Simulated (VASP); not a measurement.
# YTl4P (R3m) in VASP: notebook

The runs below take YTl4P through single point, with PBE.

Everything below comes from runs of VASP 6.6.1. Logs are shortened: lines on timing, memory, paths and dates and some standing lists are left out, and cuts for length are marked.

### 1 The cell of the first run

The structure is trigonal, space group R3m (No. 160). Conventional cell: a = 6.233 Å, b = 6.233 Å, c = 14.555 Å, α = 90.00°, β = 90.00°, γ = 120.00°. Y (site symmetry 3m) has 13 Tl at 3.47 to 3.77 Å and 3 P at 3.63 Å within 4.6 Å. Tl (site symmetry m) has 2 P at 3.00 to 3.04 Å and 7 Tl at 3.10 to 3.63 Å and 3 Y at 3.47 to 3.64 Å within 4.0 Å. Within 4.6 Å of Tl (site symmetry 3m) lie 9 Tl at 3.49 to 3.63 Å and 3 P at 3.65 Å and 4 Y at 3.74 to 3.77 Å. Within 4.0 Å of P (site symmetry 3m) lie 9 Tl at 3.00 to 3.65 Å and 3 Y at 3.63 Å.

The cell was generated, and may not be a known phase.

### 2 Single point, PBE

Input file INCAR:

```
PREC = Accurate
ENCUT = 500
EDIFF = 1E-6
ISMEAR = 0
SIGMA = 0.2
LREAL = False
LASPH = True
NELM = 120
ALGO = Normal
ISIF = 2
LWAVE = False
LCHARG = False
GGA = PE
NBANDS = 43
GGA_COMPAT = False
```

Input file KPOINTS:

```
Automatic mesh
0
Gamma
  3 3 3
```

Input file POSCAR:

```
YTl4P
1.0
    3.1164353150      1.7992747665      4.8515952159
   -3.1164353150      1.7992747665      4.8515952159
    0.0000000000     -3.5985495375      4.8515952142
Y Tl P
1 4 1
Direct
    0.9952901953      0.9952901953      0.9952901953
    0.6241118587      0.1270726706      0.6241118587
    0.1270726706      0.6241118587      0.6241118587
    0.6241118587      0.6241118587      0.1270726706
    0.2524482553      0.2524482553      0.2524482553
    0.6269641214      0.6269641214      0.6269641214
```

Potentials or basis: VASP PAW PBE potentials, release 64 (Y_sv, Tl_d, P).

The run is started by

```
cat potpaw_PBE.64/Y_sv/POTCAR potpaw_PBE.64/Tl_d/POTCAR potpaw_PBE.64/P/POTCAR > POTCAR
mpirun -np 1 vasp_std > vasp.out
```

OUTCAR:

```text
PREC = Accurate
   ENCUT = 500
   EDIFF = 1E-6
   ISMEAR = 0
   LREAL = False
   LASPH = True
   NELM = 120
   ISIF = 2
   GGA = PE

 ion  position               nearest neighbor table
   1  0.995  0.995  0.995-   2 3.47   3 3.47   4 3.47   6 3.63   6 3.63   6 3.63   2 3.64   3 3.64
                             3 3.64   2 3.64   4 3.64   4 3.64   5 3.74   5 3.77   5 3.77   5 3.77
   2  0.624  0.127  0.624-   6 3.00   6 3.04   4 3.10   3 3.10   4 3.13   3 3.13   1 3.47   5 3.49
                             5 3.63   5 3.63   1 3.64   1 3.64
   3  0.127  0.624  0.624-   6 3.00   6 3.04   4 3.10   2 3.10   4 3.13   2 3.13   1 3.47   5 3.49
                             5 3.63   5 3.63   1 3.64   1 3.64
   4  0.624  0.624  0.127-   6 3.00   6 3.04   2 3.10   3 3.10   3 3.13   2 3.13   1 3.47   5 3.49
                             5 3.63   5 3.63   1 3.64   1 3.64
   5  0.252  0.252  0.252-   2 3.49   3 3.49   4 3.49   2 3.63   3 3.63   3 3.63   2 3.63   4 3.63
                             4 3.63   1 3.74   1 3.77   1 3.77   1 3.77
   6  0.627  0.627  0.627-   4 3.00   2 3.00   3 3.00   4 3.04   3 3.04   2 3.04   1 3.63   1 3.63
                             1 3.63

  LATTYP: Found a trigonal (rhomboedric) cell.
 ALAT       =     6.0404912794
 COS(alpha) =     0.4676445477

  Lattice vectors:

 A1 = (   3.1164353150,   1.7992747665,   4.8515952159)
 A2 = (  -3.1164353150,   1.7992747665,   4.8515952159)
 A3 = (   0.0000000000,  -3.5985495375,   4.8515952142)

Analysis of symmetry for initial positions (statically):
=====================================================================
 Subroutine PRICEL returns:
 Original cell was already a primitive cell.

 Routine SETGRP: Setting up the symmetry group for a
 trigonal (rhombohedral) supercell.

 Subroutine GETGRP returns: Found  6 space group operations
 (whereof  6 operations were pure point group operations)
 out of a pool of 12 trial point group operations.

The static configuration has the point symmetry C_3v.

Analysis of symmetry for dynamics (positions and initial velocities):
=====================================================================
 Subroutine PRICEL returns:
 Original cell was already a primitive cell.

 Routine SETGRP: Setting up the symmetry group for a
 trigonal (rhombohedral) supercell.

 Subroutine GETGRP returns: Found  6 space group operations
 (whereof  6 operations were pure point group operations)
 out of a pool of 12 trial point group operations.

The dynamic configuration has the point symmetry C_3v.

 Subroutine INISYM returns: Found  6 space group operations
 (whereof  6 operations are pure point group operations),
 and found     1 'primitive' translations

----------------------------------------------------------------------------------------

                                     Primitive cell

  volume of cell :     163.2268

  direct lattice vectors                    reciprocal lattice vectors
     3.116435315  1.799274766  4.851595216     0.160439717  0.092629914  0.068705924
    -3.116435315  1.799274766  4.851595216    -0.160439717  0.092629914  0.068705924
     0.000000000 -3.598549537  4.851595214     0.000000000 -0.185259828  0.068705924

  length of vectors
     6.040491279  6.040491279  6.040491279     0.197589746  0.197589746  0.197589746

  position of ions in fractional coordinates (direct lattice)
     0.995290195  0.995290195  0.995290195
     0.624111859  0.127072671  0.624111859
     0.127072671  0.624111859  0.624111859
     0.624111859  0.624111859  0.127072671
     0.252448255  0.252448255  0.252448255
     0.626964121  0.626964121  0.626964121

  ion indices of the primitive-cell ions
   primitive index   ion index
                 1           1
                 2           2
                 3           3
                 4           4
                 5           5
                 6           6

----------------------------------------------------------------------------------------

 KPOINTS: Automatic mesh

Automatic generation of k-mesh.
 Grid dimensions read from file:
 generate k-points for:    3    3    3

 Generating k-lattice:

  Cartesian coordinates                     Fractional coordinates (reciprocal lattice)
     0.053479906  0.030876638  0.022901975     0.333333333 -0.000000000  0.000000000
    -0.053479906  0.030876638  0.022901975    -0.000000000  0.333333333  0.000000000
     0.000000000 -0.061753276  0.022901975     0.000000000  0.000000000  0.333333333

  Length of vectors
     0.065863249  0.065863249  0.065863249

  Shift w.r.t. Gamma in fractional coordinates (k-lattice)
     0.000000000  0.000000000  0.000000000

 Subroutine IBZKPT returns following result:
 ===========================================

 Found      6 irreducible k-points:

 Following reciprocal coordinates:
            Coordinates               Weight
  0.000000  0.000000  0.000000      1.000000
  0.333333 -0.000000  0.000000      6.000000
  0.333333  0.333333  0.000000      6.000000
 -0.333333  0.333333  0.000000      6.000000
  0.333333  0.333333  0.333333      2.000000
 -0.333333  0.333333  0.333333      6.000000
   k-points           NKPTS =      6   k-points in BZ     NKDIM =      6   number of bands    NBANDS=     43
   number of dos      NEDOS =    301   number of ions     NIONS =      6
   total plane-waves  NPLWV = 110592
   dimension x,y,z NGX =    48 NGY =   48 NGZ =   48
   dimension x,y,z NGXF=    96 NGYF=   96 NGZF=   96
   ions per type =               1   4   1
   NGX,Y,Z   is equivalent  to a cutoff of  13.21, 13.21, 13.21 a.u.
   NGXF,Y,Z  is equivalent  to a cutoff of  26.42, 26.42, 26.42 a.u.
 SYSTEM =  unknown system
   PREC   = accura    normal or accurate (medium, high low for compatibility)
   ISTART =      0    job   : 0-new  1-cont  2-samecut
   ICHARG =      2    charge: 1-file 2-atom 10-const
   ISPIN  =      1    spin polarized calculation?
   LNONCOLLINEAR =      F non collinear calculations
   LSORBIT =      F    spin-orbit coupling
   LASPH  =      T    aspherical Exc in radial PAW
   ENCUT  =  500.0 eV  36.75 Ry    6.06 a.u.  11.01 11.01 11.01*2*pi/ulx,y,z
   NELM   =    120;   NELMIN=  2; NELMDL= -5     # of ELM steps
   EDIFF  = 0.1E-05   stopping-criterion for ELM
   LREAL  =      F    real-space projection
   EDIFFG = 0.1E-04   stopping-criterion for IOM
   NSW    =      0    number of steps for IOM
   IBRION =     -1    ionic relax: 0-MD 1-quasi-New 2-CG
   NFREE  =      0    steps in history (QN), initial steepest desc. (CG)
   ISIF   =      2    stress and relaxation
   ISYM   =      2    0-nonsym 1-usesym 2-fastsym
   POTIM  = 0.5000    time-step for ionic-motion
   TEBEG  =    0.0;   TEEND  =   0.0 temperature during run
   PSTRESS=    0.0 pullay stress
   NELECT =      68.0000    total number of electrons
   NUPDOWN=      -1.0000    fix difference up-down
   EMIN   =  10.00;   EMAX   =-10.00  energy-range for DOS
   EFERMI =   0.00;   METHOD = LEGACY
   ISMEAR =     0;   SIGMA  =   0.20  broadening in eV -4-tet -1-fermi 0-gaus
   EFERMI_NEDOS =   21; number of points for ismear=-14 and -15
   IALGO  =     38    algorithm
   IMIX   =      4    mixing-type and parameters
     AMIX     =   0.40;   BMIX     =  1.00
     AMIX_MAG =   1.60;   BMIX_MAG =  1.00
  volume/ion in A,a.u.               =      27.20       183.58
  Fermi-wavevector in a.u.,A,eV,Ry     =   1.222683  2.310536 20.340092  1.494955
  Thomas-Fermi vector in A             =   2.357821
   LORBIT       =      0    0 simple, 1 ext, 2 COOP (PROOUT), +10 PAW based schemes
   GGA     = PE    functional components
   LHFCALC =     F    Hartree Fock is set to
   AEXX    =    0.0000 exact exchange contribution
   IVDW    =     0    specifies the selected vdW correction
   LEPSILON=     F    determine dielectric tensor
   LRPA    =     F    only Hartree local field effects (RPA)
 non-spin polarized calculation
 Gauss-broadening in eV      SIGMA  =   0.20
  energy-cutoff  :      500.00
  volume of cell :      163.23
 maximum number of plane-waves:      4153
 NGX is ok and might be reduce to    48
   NGX = 23   NGY = 23   NGZ = 23

 number of electron      67.9999994 magnetization

 Free energy of the ion-electron system (eV)
  ---------------------------------------------------
  ext. energy  EPLUGINS =         0.00000000
  ---------------------------------------------------
  free energy    TOTEN  =       -20.33466281 eV

  energy without entropy =      -20.28334645  energy(sigma->0) =      -20.30900463

 E-fermi :   5.9678     XC(G=0): -10.1214

 val. band max:        5.7150964509   @ k =   0.3333  -0.0000   0.0000
 cond. band min:       6.0099437744   @ k =   0.3333   0.3333   0.0000
 fundamental gap:      0.2948473235
 Fermi energy:         5.9677987571

 k-point     1 :       0.0000    0.0000    0.0000
  band No.  band energies     occupation
      1     -38.0695      2.00000
      2     -18.0105      2.00000
      3     -17.9687      2.00000
      4     -17.9687      2.00000
      5      -6.1890      2.00000
      6      -5.9585      2.00000
[... 35 lines left out ...]
     42       9.2791      0.00000
     43       9.5548      0.00000

 k-point     2 :       0.3333   -0.0000    0.0000
  band No.  band energies     occupation
      1     -38.0695      2.00000
      2     -18.0108      2.00000
      3     -17.9696      2.00000
      4     -17.9687      2.00000
      5      -5.9735      2.00000
      6      -5.8336      2.00000
[... 35 lines left out ...]
     42       9.4189      0.00000
     43       9.7658      0.00000

 k-point     3 :       0.3333    0.3333    0.0000
  band No.  band energies     occupation
      1     -38.0695      2.00000
      2     -18.0112      2.00000
      3     -17.9693      2.00000
      4     -17.9691      2.00000
      5      -5.9536      2.00000
      6      -5.7744      2.00000
[... 35 lines left out ...]
     42       9.7992      0.00000
     43      10.1253      0.00000

 k-point     4 :      -0.3333    0.3333    0.0000
  band No.  band energies     occupation
      1     -38.0695      2.00000
      2     -18.0111      2.00000
      3     -17.9696      2.00000
      4     -17.9692      2.00000
      5      -5.6876      2.00000
      6      -5.6642      2.00000
[... 35 lines left out ...]
     42       9.2765      0.00000
     43       9.6396      0.00000

 k-point     5 :       0.3333    0.3333    0.3333
  band No.  band energies     occupation
      1     -38.0695      2.00000
      2     -18.0118      2.00000
      3     -17.9687      2.00000
      4     -17.9687      2.00000
      5      -6.1478      2.00000
      6      -5.8470      2.00000
[... 35 lines left out ...]
     42       9.1643      0.00000
     43      10.1312      0.00000

 k-point     6 :      -0.3333    0.3333    0.3333
  band No.  band energies     occupation
      1     -38.0695      2.00000
      2     -18.0116      2.00000
      3     -17.9694      2.00000
      4     -17.9689      2.00000
      5      -5.9469      2.00000
      6      -5.7553      2.00000
[... 35 lines left out ...]
     42       9.5866      0.00000
     43       9.9245      0.00000

------------------------ aborting loop because EDIFF is reached ----------------------------------------

  FORCE on cell =-STRESS in cart. coord.  units (eV):
  Direction    XX          YY          ZZ          XY          YZ          ZX
  --------------------------------------------------------------------------------------
  -------------------------------------------------------------------------------------
  Total       -0.0630708     -0.0630708     -0.0534897      0.0000000     -0.0000000      0.0000000
  in kB       -0.6190810     -0.6190810     -0.5250362      0.0000000     -0.0000000      0.0000000
  external PRESSURE =      -0.5877328 kB  Pullay stress =       0.0000000 kB

 VOLUME and BASIS-vectors are now :
 -----------------------------------------------------------------------------
  energy-cutoff  :      500.00
  volume of cell :      163.23
      direct lattice vectors                 reciprocal lattice vectors
     3.116435315  1.799274766  4.851595216     0.160439717  0.092629914  0.068705924
    -3.116435315  1.799274766  4.851595216    -0.160439717  0.092629914  0.068705924
     0.000000000 -3.598549537  4.851595214     0.000000000 -0.185259828  0.068705924

 POSITION                                       TOTAL-FORCE (eV/Angst)
 -----------------------------------------------------------------------------------
      0.00000     -0.00000     14.48624         0.000000     -0.000000      0.003127
      1.54899     -0.89431      6.67238        -0.002569      0.001483      0.001085
     -1.54899     -0.89431      6.67238         0.002569      0.001483      0.001085
      0.00000      1.78862      6.67238         0.000000     -0.002966      0.001085
      0.00000     -0.00000      3.67433         0.000000      0.000000     -0.003246
      0.00000     -0.00000      9.12533         0.000000      0.000000     -0.003136
 -----------------------------------------------------------------------------------
    total drift:                               -0.000000     -0.000000      0.000023

  FREE ENERGIE OF THE ION-ELECTRON SYSTEM (eV)
  ---------------------------------------------------
  free  energy   TOTEN  =       -20.3346628104 eV

  energy  without entropy=      -20.2833464484  energy(sigma->0) =      -20.30900463
```

Run time: 2.1 min. Hardware: 1 thread of Intel Xeon 8259CL, shared host; peak memory 0.35 GiB.

What came out:

```yaml
Free_energy: -20.3347 eV
Pressure: -0.1 GPa
Largest_force: 0.003 eV/Å
Band_gap_on_the_k_mesh: zero (bands 34 and 35 overlap by 1.10 eV)
```

Forces in eV/Å, atoms in the order of the input:
```
Y    0.000  0.000  0.003
Tl  -0.003  0.001  0.001
Tl   0.003  0.001  0.001
Tl   0.000 -0.003  0.001
Tl   0.000  0.000 -0.003
P    0.000  0.000 -0.003
```

Levels at points of the mesh, in eV from the Fermi level:
```csv
k point,band 30,band 31,band 32,band 33,band 34,band 35,band 36,band 37,band 38,band 39
"(0.00, 0.00, 0.00)",-3.65,-2.78,-2.78,-2.15,-1.06,-1.06,1.39,1.39,1.40,2.47
```

Caveat: the k points lie up to 0.41 Å⁻¹ apart, too coarse for converged energies and pressures of a metal; spin-orbit coupling is left out, which moves the levels of the heavy elements.

### 3 Single point, PBE

Input file INCAR:

```
SYSTEM = YTl4P
PREC = Accurate ; ENCUT = 500
EDIFF = 1E-6 ; ISMEAR = 0
SIGMA = 0.1 ; LREAL = .FALSE.
LASPH = .TRUE. ; NELM = 120
ALGO = Normal ; ISIF = 2
LWAVE = .FALSE. ; LCHARG = .FALSE.
GGA = PE ; NBANDS = 43
GGA_COMPAT = .FALSE.
```

Input file KPOINTS:

```
Automatic mesh
0
G
  3 3 3
  0 0 0
```

Changes to POSCAR since step 2:

```diff
@@ -2,5 +2,5 @@
 1.0
-    3.1164353150      1.7992747665      4.8515952159
-   -3.1164353150      1.7992747665      4.8515952159
-    0.0000000000     -3.5985495375      4.8515952142
+    3.1164353150      1.7992747680      4.8515952153
+   -3.1164353150      1.7992747680      4.8515952153
+    0.0000000000     -3.5985495360      4.8515952153
 Y Tl P
```

Potentials or basis: VASP PAW PBE potentials, release 64 (Y_sv, Tl_d, P).

The run is started by

```
cat potpaw_PBE.64/Y_sv/POTCAR potpaw_PBE.64/Tl_d/POTCAR potpaw_PBE.64/P/POTCAR > POTCAR
mpirun -np 1 vasp_std > vasp.out
```

It took 1.9 min on 1 thread of Intel Xeon 8259CL, shared host; peak memory 0.35 GiB.

It converged, with:

```yaml
Free_energy: -20.3150 eV
Pressure: -0.1 GPa
Largest_force: 0.027 eV/Å
Band_gap_on_the_k_mesh: zero (bands 34 and 35 overlap by 1.10 eV)
```

Forces on the atoms (eV/Å):
```
Y    0.000  0.000  0.015
Tl  -0.015  0.009  0.006
Tl   0.015  0.009  0.006
Tl   0.000 -0.017  0.006
Tl   0.000  0.000 -0.027
P    0.000  0.000 -0.007
```

Stress tensor (GPa, compression positive):
```
-0.08  0.00  0.00
 0.00 -0.08  0.00
 0.00  0.00 -0.17
```

Levels at points of the mesh, in eV from the Fermi level:
```csv
k point,band 30,band 31,band 32,band 33,band 34,band 35,band 36,band 37,band 38,band 39
"(0.00, 0.00, 0.00)",-3.69,-2.82,-2.82,-2.19,-1.09,-1.09,1.35,1.35,1.36,2.43
```

Caveat: the k points lie up to 0.41 Å⁻¹ apart, too coarse for converged energies and pressures of a metal; spin-orbit coupling is left out, which moves the levels of the heavy elements.

The gap in the log of VASP goes by the Fermi energy; the results here count the filled bands.